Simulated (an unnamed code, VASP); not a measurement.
**Two plane-wave programs on Hg**

POSCAR

```
Hg
1.0
    2.9681973934      0.0000000000      0.0000000000
    0.0000000000      2.9681973934      0.0000000000
    0.0000000000      0.0000000000      2.9681973934
Hg
1
Direct
    0.0000000000      0.0000000000      0.0000000000
```

File INCAR.step1:

```
SYSTEM = Hg
PREC     = Accurate       ! precision mode
ENCUT    = 520            ! plane-wave cutoff, eV
ISMEAR   = -1             ! smearing method
SIGMA    = 0.1            ! smearing width, eV
LREAL    = .False.        ! projectors in reciprocal space
LASPH    = .True.         ! aspherical terms in the spheres
NELM     = 100            ! most SCF steps
NBANDS   = 12             ! bands
GGA      = PE             ! functional
ALGO     = Normal         ! electronic algorithm
EDIFF    = 1E-4           ! SCF threshold, eV
LWAVE    = .True.         ! write WAVECAR
LCHARG   = .False.        ! write CHGCAR
```

INCAR.step2

```
SYSTEM = Hg
PREC     = Accurate       ! precision mode
ENCUT    = 520            ! plane-wave cutoff, eV
EDIFF    = 1E-6           ! SCF threshold, eV
ISMEAR   = -1             ! smearing method
SIGMA    = 0.1            ! smearing width, eV
LREAL    = .False.        ! projectors in reciprocal space
LASPH    = .True.         ! aspherical terms in the spheres
NELM     = 100            ! most SCF steps
ALGO     = Normal         ! electronic algorithm
ISIF     = 2              ! what is computed and relaxed
LWAVE    = .False.        ! write WAVECAR
LCHARG   = .True.         ! write CHGCAR
METAGGA  = R2SCAN         ! meta-GGA
LMIXTAU  = .True.       
LELF     = .True.         ! ELF
LVHAR    = .True.       
NBANDS   = 12             ! bands
ISTART   = 1
```

Contents of KPOINTS:

```
regular mesh
0
Gamma
  12 12 12
  0 0 0
```

Input for the unnamed code:

```yaml
crystal:
  lattice:
    - [2.9681973934, 0.0, 0.0]
    - [0.0, 2.9681973934, 0.0]
    - [0.0, 0.0, 2.9681973934]
  atoms:
    - { symbol: Hg, position: [0.0, 0.0, 0.0] }
hamiltonian:
  xc: r2scan
  pseudopotentials:
    kind: paw
    paw:
      Hg: "pseudopotentials/Hg.paw"
basis:
  ecutwfc: 500
  fft_grid_basis: typed
kpoints:
  mp_grid: { grid: [12, 12, 12], shift: [0, 0, 0] }
magnetization:
  spin_polarized: false
scf:
  occupations: { method: fermi_dirac, width: 0.1 }
  lower_state_search: "off"
output:
  stress: true
```

Alike in both runs: task single point; functional r2SCAN; k mesh 12 × 12 × 12; occupations fermi-dirac, width 0.1 eV; no spin polarisation.

```csv
,VASP,unnamed code
version,VASP 6.6.1,unnamed code
potentials or method,"VASP PAW PBE potentials, release 64 (Hg)","plane waves (500 eV) with PAW, scalar-relativistic"
plane-wave cutoff (eV),520,500
valence electrons in the cell,12,20
```

The unnamed code gave:

```
pressure (GPa) : 1.5
```

Task: What did VASP give for the same quantities?

Result: Pressure (GPa): 2.0.

VASP's potentials were made for PBE, not for r2SCAN. With one functional, cell and mesh, what is left measures potentials, basis and numerics. VASP's potentials hold 12 valence electrons a cell and the unnamed code's 20, so a difference there can come from the potentials and not from the codes.

Spin-orbit coupling is off throughout.

How long it took:

- unnamed code: 6.5 s of wall time on 1 thread of an Intel Xeon Platinum 8259CL (Skylake/Cascade Lake), started by `dft run input.yaml --threads 1 --pin off --max-ram 3584MiB --backend cpu --events-out ev --progress --plain --runs-dir out`.

Each time is that of a single run on a host shared with other jobs, which can slow it. A time includes anything else that the run computed. The unnamed code was a development build. These times show the scale of the cost.
